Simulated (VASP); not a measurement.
Here is a VASP 6.6.1 calculation.

File INCAR:

```
ALGO     = Normal         # electronic algorithm
EDIFF    = 1E-8           # SCF threshold, eV
ENCUT    = 500            # plane-wave cutoff, eV
GGA      = PE             # functional
GGA_COMPAT= False        
IBRION   = 8              # ionic algorithm
ISIF     = 2              # what is computed and relaxed
ISMEAR   = -1             # smearing method
ISPIN    = 2              # spin polarisation
LASPH    = True           # aspherical terms in the spheres
LCHARG   = False          # write CHGCAR
LMAXMIX  = 4              # l up to which the mixer works
LORBIT   = 11             # projections on sites
LREAL    = False          # projectors in reciprocal space
LWAVE    = False          # write WAVECAR
MAGMOM   = 0.05           # initial moments
NBANDS   = 15             # bands
NELM     = 200            # most SCF steps
NSW      = 1              # ionic steps
PREC     = Accurate       # precision mode
SIGMA    = 0.05           # smearing width, eV
```

The input KPOINTS:

```
k-points
0
Gamma
  12 12 12
```

The input POSCAR:

```
Pd
1.0
    0.0000000000      1.9700000000      1.9700000000
    1.9700000000      0.0000000000      1.9700000000
    1.9700000000      1.9700000000      0.0000000000
Pd
1
Direct
    0.0000000000      0.0000000000      0.0000000000
```

Potentials or basis: VASP PAW PBE potentials, release 64 (Pd).

Launch:

```console
$ cat potpaw_PBE.64/Pd/POTCAR > POTCAR
$ mpirun -np 1 vasp_std > vasp.out
```

What does it give for the net moment?

0.00 μB per cell.

The PBE phonon run behind this took 2.7 min of wall time on one MPI rank of Intel Xeon 8481C. The host was shared with other jobs, which can slow a run.
